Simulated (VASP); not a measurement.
Input of a VASP 6.6.1 run:

File POSCAR:

```
NaTlTe2
1.0
    4.5399828691      0.0000000000      0.0000000000
    0.0000000000      4.5399828691      0.0000000000
    0.0000000000      0.0000000000      7.2714052501
Na Te Tl
1 2 1
Direct
    0.0000000000      0.0000000000      0.0000000000
    0.0000000000      0.5000000000      0.2685705920
    0.5000000000      0.0000000000      0.7314294080
    0.5000000000      0.5000000000      0.5000000000
```

INCAR.step1

```
PREC = Accurate
ENCUT = 520
ISMEAR = -1
SIGMA = 0.02
LREAL = F
LASPH = T
NELM = 60
NBANDS = 24
GGA = PE
ALGO = Normal
EDIFF = 1E-4
LWAVE = T
LCHARG = F
```

INCAR.step2

```
PREC = Accurate
ENCUT = 520
EDIFF = 1E-6
ISMEAR = -1
SIGMA = 0.02
LREAL = F
LASPH = T
NELM = 60
ALGO = Normal
ISIF = 2
LWAVE = F
LCHARG = T
METAGGA = R2SCAN
LMIXTAU = T
LELF = T
LVHAR = T
NBANDS = 24
ISTART = 1
```

The input KPOINTS:

```
Automatic mesh
0
Gamma
  4 4 4
```

Potentials or basis: VASP PAW PBE potentials, release 64 (Na_pv, Te, Tl_d).

Run with:

```console
$ cat potpaw_PBE.64/Na_pv/POTCAR potpaw_PBE.64/Te/POTCAR potpaw_PBE.64/Tl_d/POTCAR > POTCAR
$ cp INCAR.step1 INCAR
$ mpirun -np 1 vasp_std > vasp.out
$ cp INCAR.step2 INCAR
$ mpirun -np 1 vasp_std > vasp.out
```

**Question.** What does it give for the band gap on the k mesh?

**Answer.** 0.41 eV.

**Question.** What does it give for the pressure?

**Answer.** 1.9 GPa.

Forces in eV/Å, atoms in the order of the input:
```
Na   0.000  0.000  0.000
Te   0.000  0.000 -0.253
Te   0.000  0.000  0.253
Tl   0.000  0.000  0.000
```

Caveat: the PAW data sets were made with another functional, which shifts forces and pressure a little; spin-orbit coupling is left out, which moves the levels of the heavy elements. A k mesh can miss the band edges.

Timing: the r2SCAN single point behind this (4 atoms in its input) took 4.8 min of wall time on one MPI rank of virtual AMD Turin. The host was shared with other jobs.
